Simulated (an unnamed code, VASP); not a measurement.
**Ti3Al in VASP and in the unnamed code**

```
CELL_PARAMETERS angstrom
2.87944 0.00000 0.00000
-1.43972 2.49367 0.00000
0.00000 0.00000 9.55686
ATOMIC_POSITIONS crystal
Ti 0.66667 0.33333 0.00000
Ti 0.33333 0.66667 0.74504
Ti 0.33333 0.66667 0.25496
Al 0.66667 0.33333 0.50000
```

Alike in both runs: task single point; functional PBE; k mesh 15 × 15 × 6; occupations gaussian, width 0.15 eV; no spin polarisation.

|  | VASP | unnamed code |
| --- | --- | --- |
| version | VASP 6.6.1 | unnamed code |
| potentials or method | VASP PAW PBE potentials, release 64 (Ti_sv, Al) | scalar-relativistic, plane waves, PAW |
| plane-wave cutoff (eV) | 520 | 520 |
| valence electrons in the cell | 39 | 39 |

```tsv
	VASP	unnamed code	unnamed code less VASP
gap on the k mesh at the Fermi level (eV)	none	none	-
pressure (GPa)	-0.5	-0.3	+0.16
traceless stress, the component that is largest in VASP (GPa)	-4.00	-4.09	-0.092
rms of the force components (eV/Å)	0.085	0.080	-0.0056
```

Atom by atom the forces differ by 0.006 eV/Å (rms over components). A gap of «none» marks a metal or a gap that the smearing closes. With one functional, cell and mesh, what is left measures potentials, basis and numerics.

Run times:

|  | VASP | unnamed code |
| --- | --- | --- |
| wall time | not given | 20 s |
| run on | 1 core | 2 threads |
| processor | Intel Xeon 8259CL | Arm Neoverse N1 |
| launch command | `mpirun -np 1 vasp_std > vasp.out` | `dft run input.yaml --threads 2 --pin off --max-ram 4096MiB --backend cpu --events-out ev --progress --plain --runs-dir out` |

Each time is that of a single run on a host shared with other jobs, which can slow it. A run may also have computed things that aren't shown. The unnamed code was a development build. These times show the scale of the cost.
